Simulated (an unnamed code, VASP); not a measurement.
## One calculation of W, two programs

```
CELL_PARAMETERS angstrom
0.00000 2.63050 2.63050
2.63050 0.00000 2.63050
2.63050 2.63050 0.00000
ATOMIC_POSITIONS crystal
W 0.50000 0.50000 0.50000
W 0.75000 0.75000 0.75000
```

Alike in both runs: task relaxation of cell and atoms; functional PBE; k mesh 6 × 6 × 6; occupations gaussian, width 0.1 eV; no spin polarisation.

|  | VASP | unnamed code |
| --- | --- | --- |
| version | VASP 6.6.1 | unnamed code |
| potentials or method | VASP PAW PBE potentials, release 64 (W_sv), cutoff 600 eV | scalar-relativistic, plane waves, PAW |
| valence electrons in the cell | 28 | 28 |

The unnamed code gave:

| Item | Value |
| --- | --- |
| gap on the k mesh at the Fermi level, each at its own relaxed structure (eV) | none |
| relaxed volume (Å³/atom) | 24.71 |
| relaxed cell length with the largest relative difference (Å) | 4.119 |

**Question.** Estimate VASP's values.

**Answer.** gap on the k mesh at the Fermi level, each at its own relaxed structure (eV): none; relaxed volume (Å³/atom): 24.84; relaxed cell length with the largest relative difference (Å): 4.126.

A gap of «none» marks a metal or a gap that the smearing closes.

Spin-orbit coupling is off throughout. Noted on VASP's run: the volume moved by over 15 %.
